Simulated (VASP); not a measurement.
KBr, 2 atoms in the cell. The structure is cubic, space group Fm-3m (No. 225). The conventional cell has a = 6.600 Å, b = 6.600 Å, c = 6.600 Å, α = 90.00°, β = 90.00°, γ = 90.00°. K (site symmetry m-3m) has 6 Br at 3.30 Å within 4.3 Å. Within 4.3 Å of Br (site symmetry m-3m) lie 6 K at 3.30 Å. 

```yaml
Program: VASP 6.6.1
Task: relaxation of cell and atoms
Functional: PBEsol
Potentials_or_basis: VASP PAW PBE potentials, release 64 (K_sv, Br)
Cutoff: 600 eV
k_mesh: 12 × 12 × 12
Occupations: fermi-dirac, width 0.05 eV
Spin: no spin polarisation
Dipole_correction: no
Further_INCAR_settings: ALGO = Normal; EDIFF = 1e-06; IBRION = 2; EDIFFG = -0.002; NSW = 100; ISIF = 3
```

Potentials or basis: VASP PAW PBE potentials, release 64 (K_sv, Br).

Launch:

```console
$ cat potpaw_PBE.64/K_sv/POTCAR potpaw_PBE.64/Br/POTCAR > POTCAR
$ mpirun -np 1 vasp_std > vasp.out
```

Hardware: 1 thread of AMD EPYC 9755 128-Core Processor (shared host).

Question: Estimate the wall time of this run.

Answer: Run time: 9.8 min on 1 thread of AMD EPYC 9755 128-Core Processor, on a shared host, peak memory 0.26 GiB. Counts: scf iterations 53, k points 72, ion steps 8.
